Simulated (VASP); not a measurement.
# MoS2 (P6_3/mmc) in VASP: relaxation of shape and atoms at fixed volume with PBEsol

Aim: the relaxation of shape and atoms at fixed volume of MoS2 with PBEsol.

Program: VASP 6.6.1. These are calculated values, not measurements. Logs are shortened: lines on timing, memory, paths and dates and some standing lists are left out, and cuts for length are marked.

### 1 The cell of the first run

It takes space group P6_3/mmc (No. 194, hexagonal). Conventional cell: a = 3.212 Å, b = 3.212 Å, c = 12.251 Å, α = 90.00°, β = 90.00°, γ = 120.00°. Mo (site symmetry -6m2) has 6 S at 2.46 Å and 6 Mo at 3.21 Å within 3.3 Å. Within 3.3 Å of S (site symmetry 3m) lie 3 Mo at 2.46 Å and 7 S at 3.21 to 3.23 Å.

### 2 Relaxation of shape and atoms at fixed volume, PBEsol, collinear spin (18.24 Å³/atom)

File INCAR:

```
  PREC = Accurate
  ENCUT = 500
  EDIFF = 1E-7
  ISMEAR = 0
  SIGMA = 0.05
  LREAL = F
  LASPH = T
  NELM = 200
  ALGO = Normal
  ISIF = 4
  LWAVE = F
  LCHARG = F
  ISPIN = 2
  MAGMOM = 0.05 0.05 0 0 0 0
  LORBIT = 11
  LMAXMIX = 4
  GGA = PS
  IBRION = 2
  NSW = 60
  EDIFFG = -0.04
  GGA_COMPAT = F
  NELMIN = 4
```

File KPOINTS:

```
Automatic mesh
0
Gamma
  8 8 2
```

File POSCAR:

```
MoS2
1.0
    3.2118549110      0.0000000000      0.0000000000
   -1.6059274555      2.7815479462      0.0000000000
    0.0000000000      0.0000000000     12.2509589404
Mo S
2 4
Direct
    0.3333333333      0.6666666667      0.2500000000
    0.6666666667      0.3333333333      0.7500000000
    0.3333333333      0.6666666667      0.6182855388
    0.6666666667      0.3333333333      0.1182855388
    0.3333333333      0.6666666667      0.8817144612
    0.6666666667      0.3333333333      0.3817144612
```

Potentials or basis: VASP PAW PBE potentials, release 64 (Mo_sv, S).

Command:

```console
$ cat potpaw_PBE.64/Mo_sv/POTCAR potpaw_PBE.64/S/POTCAR > POTCAR
$ mpirun -np 1 vasp_std > vasp.out
```

OUTCAR:

```text
PREC = Accurate
   ENCUT = 500
   EDIFF = 1E-7
   ISMEAR = 0
   LREAL = F
   LASPH = T
   NELM = 200
   ISIF = 4
   ISPIN = 2
   LORBIT = 11
   GGA = PS
   IBRION = 2
   NSW = 60
   EDIFFG = -0.04
   NELMIN = 4

 ion  position               nearest neighbor table
   1  0.333  0.667  0.250-   4 2.46   6 2.46   4 2.46   6 2.46   4 2.46   6 2.46
   2  0.667  0.333  0.750-   3 2.46   5 2.46   3 2.46   5 2.46   3 2.46   5 2.46
   3  0.333  0.667  0.618-   2 2.46   2 2.46   2 2.46
   4  0.667  0.333  0.118-   1 2.46   1 2.46   1 2.46
   5  0.333  0.667  0.882-   2 2.46   2 2.46   2 2.46
   6  0.667  0.333  0.382-   1 2.46   1 2.46   1 2.46

  LATTYP: Found a hexagonal cell.
 ALAT       =     3.2118549110
 C/A-ratio  =     3.8142940076

  Lattice vectors:

 A1 = (   3.2118549110,   0.0000000000,   0.0000000000)
 A2 = (  -1.6059274555,   2.7815479462,   0.0000000000)
 A3 = (   0.0000000000,   0.0000000000,  12.2509589404)

Analysis of symmetry for initial positions (statically):
=====================================================================
 Subroutine PRICEL returns:
 Original cell was already a primitive cell.

 Routine SETGRP: Setting up the symmetry group for a
 hexagonal supercell.

 Subroutine GETGRP returns: Found 24 space group operations
 (whereof 12 operations were pure point group operations)
 out of a pool of 24 trial point group operations.

The static configuration has the point symmetry D_3d.
 The point group associated with its full space group is D_6h.

Analysis of symmetry for dynamics (positions and initial velocities):
=====================================================================
 Subroutine PRICEL returns:
 Original cell was already a primitive cell.

 Routine SETGRP: Setting up the symmetry group for a
 hexagonal supercell.

 Subroutine GETGRP returns: Found 24 space group operations
 (whereof 12 operations were pure point group operations)
 out of a pool of 24 trial point group operations.

The dynamic configuration has the point symmetry D_3d.
 The point group associated with its full space group is D_6h.

Analysis of structural, dynamic, and magnetic symmetry:
=====================================================================
 Subroutine PRICEL returns:
 Original cell was already a primitive cell.

 Routine SETGRP: Setting up the symmetry group for a
 hexagonal supercell.

 Subroutine GETGRP returns: Found 24 space group operations
 (whereof 12 operations were pure point group operations)
 out of a pool of 24 trial point group operations.

The overall configuration has the point symmetry D_3d.
 The point group associated with its full space group is D_6h.

 Subroutine INISYM returns: Found 24 space group operations
 (whereof 12 operations are pure point group operations),
 and found     1 'primitive' translations

----------------------------------------------------------------------------------------

                                     Primitive cell

  volume of cell :     109.4492

  direct lattice vectors                    reciprocal lattice vectors
     3.211854911  0.000000000  0.000000000     0.311346567  0.179756024  0.000000000
    -1.605927456  2.781547946  0.000000000     0.000000000  0.359512048  0.000000000
     0.000000000  0.000000000 12.250958940     0.000000000  0.000000000  0.081626263

  length of vectors
     3.211854911  3.211854911 12.250958940     0.359512048  0.359512048  0.081626263

  position of ions in fractional coordinates (direct lattice)
     0.333333333  0.666666667  0.250000000
     0.666666667  0.333333333  0.750000000
     0.333333333  0.666666667  0.618285539
     0.666666667  0.333333333  0.118285539
     0.333333333  0.666666667  0.881714461
     0.666666667  0.333333333  0.381714461

  ion indices of the primitive-cell ions
   primitive index   ion index
                 1           1
                 2           2
                 3           3
                 4           4
                 5           5
                 6           6

----------------------------------------------------------------------------------------

 KPOINTS: Automatic mesh

Automatic generation of k-mesh.
 Grid dimensions read from file:
 generate k-points for:    8    8    2

 Generating k-lattice:

  Cartesian coordinates                     Fractional coordinates (reciprocal lattice)
     0.038918321  0.022469503  0.000000000     0.125000000  0.000000000  0.000000000
     0.000000000  0.044939006  0.000000000     0.000000000  0.125000000  0.000000000
     0.000000000  0.000000000  0.040813132     0.000000000  0.000000000  0.500000000

  Length of vectors
     0.044939006  0.044939006  0.040813132

  Shift w.r.t. Gamma in fractional coordinates (k-lattice)
     0.000000000  0.000000000  0.000000000

 Subroutine IBZKPT returns following result:
 ===========================================

 Found     20 irreducible k-points:

 Following reciprocal coordinates:
            Coordinates               Weight
  0.000000  0.000000  0.000000      1.000000
  0.125000  0.000000  0.000000      6.000000
  0.250000  0.000000  0.000000      6.000000
  0.375000  0.000000  0.000000      6.000000
  0.500000  0.000000  0.000000      3.000000
  0.125000  0.125000  0.000000      6.000000
[... 12 lines left out ...]
  0.250000  0.250000  0.500000      6.000000
  0.375000  0.250000  0.500000      6.000000
   k-points           NKPTS =     20   k-points in BZ     NKDIM =     20   number of bands    NBANDS=     31
   number of dos      NEDOS =    301   number of ions     NIONS =      6
   total plane-waves  NPLWV =  51840
   dimension x,y,z NGX =    24 NGY =   24 NGZ =   90
   dimension x,y,z NGXF=    48 NGYF=   48 NGZF=  180
   ions per type =               2   4
   NGX,Y,Z   is equivalent  to a cutoff of  12.42, 12.42, 12.21 a.u.
   NGXF,Y,Z  is equivalent  to a cutoff of  24.84, 24.84, 24.43 a.u.
 SYSTEM =  unknown system
   PREC   = accura    normal or accurate (medium, high low for compatibility)
   ISTART =      0    job   : 0-new  1-cont  2-samecut
   ICHARG =      2    charge: 1-file 2-atom 10-const
   ISPIN  =      2    spin polarized calculation?
   LNONCOLLINEAR =      F non collinear calculations
   LSORBIT =      F    spin-orbit coupling
   LASPH  =      T    aspherical Exc in radial PAW
   ENCUT  =  500.0 eV  36.75 Ry    6.06 a.u.   5.86  5.86 22.34*2*pi/ulx,y,z
   NELM   =    200;   NELMIN=  4; NELMDL= -5     # of ELM steps
   EDIFF  = 0.1E-06   stopping-criterion for ELM
   LREAL  =      F    real-space projection
   EDIFFG = -.4E-01   stopping-criterion for IOM
   NSW    =     60    number of steps for IOM
   IBRION =      2    ionic relax: 0-MD 1-quasi-New 2-CG
   NFREE  =      1    steps in history (QN), initial steepest desc. (CG)
   ISIF   =      4    stress and relaxation
   ISYM   =      2    0-nonsym 1-usesym 2-fastsym
   POTIM  = 0.5000    time-step for ionic-motion
   TEBEG  =    0.0;   TEEND  =   0.0 temperature during run
   PSTRESS=    0.0 pullay stress
   NELECT =      52.0000    total number of electrons
   NUPDOWN=      -1.0000    fix difference up-down
   EMIN   =  10.00;   EMAX   =-10.00  energy-range for DOS
   EFERMI =   0.00;   METHOD = LEGACY
   ISMEAR =     0;   SIGMA  =   0.05  broadening in eV -4-tet -1-fermi 0-gaus
   EFERMI_NEDOS =   21; number of points for ismear=-14 and -15
   IALGO  =     38    algorithm
   IMIX   =      4    mixing-type and parameters
     AMIX     =   0.40;   BMIX     =  1.00
     AMIX_MAG =   1.60;   BMIX_MAG =  1.00
  volume/ion in A,a.u.               =      18.24       123.10
  Fermi-wavevector in a.u.,A,eV,Ry     =   1.277434  2.414000 22.202494  1.631837
  Thomas-Fermi vector in A             =   2.410034
   LORBIT       =     11    0 simple, 1 ext, 2 COOP (PROOUT), +10 PAW based schemes
   GGA     = PS    functional components
   LHFCALC =     F    Hartree Fock is set to
   AEXX    =    0.0000 exact exchange contribution
   IVDW    =     0    specifies the selected vdW correction
   LEPSILON=     F    determine dielectric tensor
   LRPA    =     F    only Hartree local field effects (RPA)
 conjugate gradient relaxation of ions
 spin polarized calculation
 Gauss-broadening in eV      SIGMA  =   0.05
  energy-cutoff  :      500.00
  volume of cell :      109.45
 maximum number of plane-waves:      2810
 NGX is ok and might be reduce to    24

--------------------------------------- Ionic step        1  -------------------------------------------

 number of electron      52.0000000 magnetization       0.0000018

 Free energy of the ion-electron system (eV)
  ---------------------------------------------------
  ext. energy  EPLUGINS =         0.00000000
  ---------------------------------------------------
  free energy    TOTEN  =       -46.58888469 eV

  energy without entropy =      -46.58888469  energy(sigma->0) =      -46.58888469

------------------------ aborting loop because EDIFF is reached ----------------------------------------

  FORCE on cell =-STRESS in cart. coord.  units (eV):
  Direction    XX          YY          ZZ          XY          YZ          ZX
  --------------------------------------------------------------------------------------
  -------------------------------------------------------------------------------------
  Total       -6.6014997     -6.6014997     -8.0987244      0.0000000      0.0000000      0.0000000
  in kB      -96.6363764    -96.6363764   -118.5535738      0.0000000      0.0000000      0.0000000
  external PRESSURE =    -103.9421089 kB  Pullay stress =       0.0000000 kB
[... 271 lines left out ...]
  energy  without entropy=      -46.9022188067  energy(sigma->0) =      -46.90221881

--------------------------------------- Ionic step        8  -------------------------------------------

 number of electron      52.0000012 magnetization       0.0000000

 Free energy of the ion-electron system (eV)
  ---------------------------------------------------
  ext. energy  EPLUGINS =         0.00000000
  ---------------------------------------------------
  free energy    TOTEN  =       -46.90315997 eV

  energy without entropy =      -46.90315997  energy(sigma->0) =      -46.90315997

 E-fermi :   7.2408     XC(G=0): -10.7973

 val. band max:        6.9794858057   @ k =   0.0000   0.0000   0.0000
 cond. band min:       8.1599257450   @ k =   0.2500   0.1250   0.0000
 fundamental gap:      1.1804399393
 Fermi energy:         7.2407979154

 spin component 1

 k-point     1 :       0.0000    0.0000    0.0000
  band No.  band energies     occupation
      1     -54.2515      1.00000
      2     -54.2515      1.00000
      3     -28.4609      1.00000
      4     -28.4608      1.00000
      5     -28.2015      1.00000
      6     -28.2015      1.00000
[... 669 lines left out ...]
     30       9.5512      0.00000
     31       9.9706      0.00000
 Fermi energy:         7.2407979154

 spin component 2

 k-point     1 :       0.0000    0.0000    0.0000
  band No.  band energies     occupation
      1     -54.2515      1.00000
      2     -54.2515      1.00000
      3     -28.4609      1.00000
      4     -28.4608      1.00000
      5     -28.2015      1.00000
      6     -28.2015      1.00000
[... 702 lines left out ...]
  FREE ENERGIE OF THE ION-ELECTRON SYSTEM (eV)
  ---------------------------------------------------
  free  energy   TOTEN  =       -46.9031599731 eV

  energy  without entropy=      -46.9031599731  energy(sigma->0) =      -46.90315997

 reached required accuracy - stopping structural energy minimisation

 total charge

# of ion       s       p       d       tot
------------------------------------------
    1        2.299   6.230   3.990  12.519
    2        2.299   6.230   3.990  12.519
    3        1.358   2.326   0.000   3.683
    4        1.358   2.326   0.000   3.683
    5        1.358   2.326   0.000   3.683
    6        1.358   2.326   0.000   3.683
--------------------------------------------------
tot         10.029  21.763   7.980  39.772

 magnetization (x)

# of ion       s       p       d       tot
------------------------------------------
    1        0.000  -0.000   0.000   0.000
    2        0.000  -0.000   0.000   0.000
    3        0.000   0.000   0.000   0.000
    4        0.000   0.000   0.000   0.000
    5        0.000   0.000   0.000   0.000
    6        0.000   0.000   0.000   0.000
--------------------------------------------------
tot          0.000   0.000   0.000   0.000
```

Run time: 17 min. Hardware: 1 thread of Oxide Virtual Turin-like, shared host; peak memory 0.27 GiB.

What came out:

* Free energy: -46.9032 eV
* Energy gained by relaxing: 52.4 meV/atom
* Ionic steps: 8
* Pressure after relaxing: -0.3 GPa
* Band gap on the k mesh: 1.18 eV (least direct gap 2.04 eV)
* Net moment: 0.00 μB per cell
* Valence electrons inside the program's atomic spheres: Mo 12.52; S 3.68

Step by step:
| step | energy change (eV) | largest force (eV/Å) | pressure (GPa) | volume (Å³) |
| --- | --- | --- | --- | --- |
| 1 | 0.0000 | 1.3779 | -10.39 | 109.45 |
| 2 | -0.1872 | 0.0911 | -4.70 | 109.45 |
| 3 | -0.1874 | 0.1364 | -4.89 | 109.45 |
| 4 | -0.2734 | 0.0322 | -2.82 | 109.45 |
| 5 | -0.3127 | 0.1203 | 0.44 | 109.45 |
| 6 | -0.3131 | 0.1081 | 0.15 | 109.45 |
| 7 | -0.3133 | 0.0914 | -0.70 | 109.45 |
| 8 | -0.3143 | 0.0013 | -0.30 | 109.45 |

Final structure:
```cif
data_structure
_symmetry_space_group_name_H-M 'P 1'
_symmetry_Int_Tables_number 1
_cell_length_a 3.1442
_cell_length_b 3.1442
_cell_length_c 12.7840
_cell_angle_alpha 90.000
_cell_angle_beta 90.000
_cell_angle_gamma 120.000
_cell_volume 109.45
loop_
_atom_site_label
_atom_site_type_symbol
_atom_site_fract_x
_atom_site_fract_y
_atom_site_fract_z
_atom_site_occupancy
Mo1 Mo 0.33333 0.66667 0.25000 1
Mo2 Mo 0.66667 0.33333 0.75000 1
S1 S 0.33333 0.66667 0.62809 1
S2 S 0.66667 0.33333 0.12809 1
S3 S 0.33333 0.66667 0.87191 1
S4 S 0.66667 0.33333 0.37191 1
```

Caveat: the PAW data sets were made with another functional, which shifts forces and pressure a little; this functional lacks dispersion, which binds layers or chains, so the pressure and a relaxed spacing across them are unreliable. As with any semilocal functional, this PBEsol gap is likely too small.
